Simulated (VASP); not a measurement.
Here is a VASP 6.6.1 calculation.

Contents of INCAR:

```
ALGO = Normal
EDIFF = 1E-6
ENCUT = 520
GGA = PE
GGA_COMPAT = False
ISIF = 2
ISMEAR = -1
LASPH = True
LCHARG = False
LREAL = Auto
LWAVE = False
NBANDS = 88
NELECT = 132.0
NELM = 120
PREC = Accurate
SIGMA = 0.01
```

Contents of KPOINTS:

```
Automatic mesh
0
Gamma
  1 1 1
  0.25 0.25 0.25
```

File POSCAR:

```
Si15SnC15
1.0
   -4.3797050000      4.3797050000     -4.3797050000
    4.3797050000      4.3797050000      4.3797050000
    4.3797050000     -4.3797050000     -4.3797050000
Si Sn C
15 1 15
Direct
    0.0018288903      0.0021658993      0.7275633861
    0.0005539186      0.2523900582      0.5037926070
    0.0005687598      0.5037944336      0.2523987346
    0.0018205564      0.7275282239      0.0021587070
    0.2520650363      0.0008927542      0.5037755968
    0.2520517934      0.5037978585      0.0009006314
    0.2495484285      0.7504349037      0.7504439226
    0.5034453234      0.0008940100      0.2524043286
    0.5034605070      0.2523884600      0.0008994898
    0.5007250488      0.5010647977      0.7524486238
    0.5007373784      0.7524612959      0.5010854612
    0.7272102801      0.0021444367      0.0021714933
    0.7500903600      0.2498572392      0.7504244007
    0.7521069341      0.5010544089      0.5010705059
    0.7501044020      0.7504443792      0.2498853233
    0.2139552778      0.2142797289      0.2143208275
   -0.0000059365      0.2533868149      0.7541942893
    0.0025577065      0.5020363244      0.5020406626
   -0.0000208918      0.7541955451      0.2533868149
    0.2530519750      0.0003214828      0.7541827589
    0.2480855446      0.2484291750      0.5182054499
    0.2480934218      0.5181924353      0.2484281476
    0.2530410153      0.7542015958      0.0003241086
    0.5016996579      0.0028930031      0.5020397493
    0.5178563396      0.2484316866      0.2484195853
    0.5016989729      0.5020340411      0.0028987112
    0.5024785916      0.7505982709      0.7505998692
    0.7538597919      0.0003348399      0.2533951488
    0.7538705232      0.2533830475      0.0003305017
    0.7502587503      0.5028129748      0.7506054632
    0.7502653718      0.7505887954      0.5028243911
```

Potentials or basis: VASP PAW PBE potentials, release 64 (Si, Sn_d, C).

Command:

```sh
$ cat potpaw_PBE.64/Si/POTCAR potpaw_PBE.64/Sn_d/POTCAR potpaw_PBE.64/C/POTCAR > POTCAR
$ mpirun -np 1 vasp_std > vasp.out
```

Question: Predict the largest force.

Answer: 0.031 eV/Å.

Forces in eV/Å, atoms in the order of the input:
```
Si  -0.003  0.005  0.002
Si   0.001  0.004  0.000
Si   0.001 -0.001 -0.003
Si   0.000 -0.003 -0.003
Si   0.003  0.000  0.000
Si  -0.001  0.000 -0.005
Si   0.001 -0.003  0.006
Si   0.003  0.002  0.002
Si   0.003  0.000  0.002
Si   0.009 -0.006 -0.010
Si   0.005  0.008  0.006
Si   0.007  0.000  0.004
Si   0.004 -0.002 -0.001
Si  -0.003  0.011 -0.009
Si   0.002 -0.003  0.004
Sn   0.010  0.024 -0.016
C   -0.006 -0.003 -0.004
C    0.001 -0.006  0.005
C   -0.008  0.006  0.000
C    0.001  0.003  0.003
C   -0.007  0.001  0.004
C   -0.005 -0.005 -0.002
C   -0.001 -0.004 -0.006
C   -0.006 -0.008 -0.001
C   -0.002 -0.008  0.002
C   -0.005  0.002  0.008
C   -0.004  0.000 -0.002
C    0.002  0.001  0.006
C    0.001 -0.008 -0.003
C   -0.003 -0.002  0.007
C    0.000 -0.006  0.003
```

Caveat: the k points lie up to 1.01 Å⁻¹ apart, too coarse for converged energies, forces and pressures; the cell carries a net charge on a neutralising background, which shifts energy and pressure.

Cost: the PBE single point behind this (31 atoms in its input) needed 1.9 min (wall time) on one MPI rank of Intel Xeon 8481C. The host was shared with other jobs, which can slow a run.
